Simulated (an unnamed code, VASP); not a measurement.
## Two plane-wave programs on Ti

```
CELL_PARAMETERS angstrom
2.85775 0.00000 0.00000
-1.42887 2.47488 0.00000
0.00000 0.00000 4.99341
ATOMIC_POSITIONS crystal
Ti 0.33333 0.66667 0.25000
Ti 0.66667 0.33333 0.75000
```

Alike in both runs: task single point; functional r2SCAN; k mesh 24 × 24 × 12; occupations fermi-dirac, width 0.02 eV; no spin polarisation.

```csv
,VASP,unnamed code
version,VASP 6.6.1,unnamed code
potentials or method,"VASP PAW PBE potentials, release 64 (Ti_sv)","scalar-relativistic, plane waves, PAW"
plane-wave cutoff (eV),520,500
valence electrons in the cell,24,24
```

The unnamed code gave:

- gap on the k mesh at the Fermi level (eV): none
- pressure (GPa): -2.2
- traceless stress, the component that is largest in VASP (GPa): -8.56

Question: Estimate VASP's values.

Answer: gap on the k mesh at the Fermi level (eV): none; pressure (GPa): -1.9; traceless stress, the component that is largest in VASP (GPa): -8.59.

VASP's potentials were made for PBE, not for r2SCAN. A gap of «none» marks a metal or a gap that the smearing closes.

Cost of the runs:

- unnamed code: 47 s of wall time on 1 thread of an Intel Xeon at 2.5 GHz (Skylake/Cascade Lake), started by `dft run input.yaml --threads 1 --pin off --max-ram 2560MiB --backend cpu --events-out ev --progress --plain --runs-dir out`.

Each time is that of a single run on a host shared with other jobs, which can slow it. A time includes anything else that the run computed. The unnamed code was a development build.
